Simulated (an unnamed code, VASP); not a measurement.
# MoS2 in VASP and in the unnamed code

```
CELL_PARAMETERS angstrom
3.12294 0.00000 0.00000
-1.56147 2.70455 0.00000
0.00000 0.00000 24.26000
ATOMIC_POSITIONS crystal
S 0.66667 0.33333 0.31108
S 0.66667 0.33333 0.43910
Mo 0.33333 0.66667 0.37503
```

Alike in both runs: task single point; functional LDA; k mesh 12 × 12 × 1; occupations gaussian, width 0.04 eV; no spin polarisation.

```csv
,VASP,unnamed code
version,VASP 6.6.1,unnamed code
potentials or method,"VASP PAW LDA potentials, release 64 (S, Mo_sv), cutoff 400 eV","scalar-relativistic, plane waves, PAW"
valence electrons in the cell,26,26
```

```csv
,VASP,unnamed code,unnamed code less VASP
gap on the k mesh at the Fermi level (eV),1.86,1.85,-0.007
least direct gap on the mesh (eV),1.86,1.85,-0.007
rms of the force components (eV/Å),0.018,0.021,+0.0024
```

LDA's correlation is that of Perdew and Zunger in VASP and of Perdew and Wang (1992) in the unnamed code. The unnamed code's warnings: xc potential rough in thin density.

Cost of the runs:

- unnamed code: 2.8 s of wall time on 2 threads of an Intel Xeon 6975P-C (Granite Rapids), started by `dft run input.yaml --threads 2 --pin off --max-ram 5120MiB --backend cpu --events-out ev --progress --plain --runs-dir out`.

Each run was timed once on a host shared with other jobs, which can slow it. A time includes anything else that the run computed. The unnamed code was a development build.
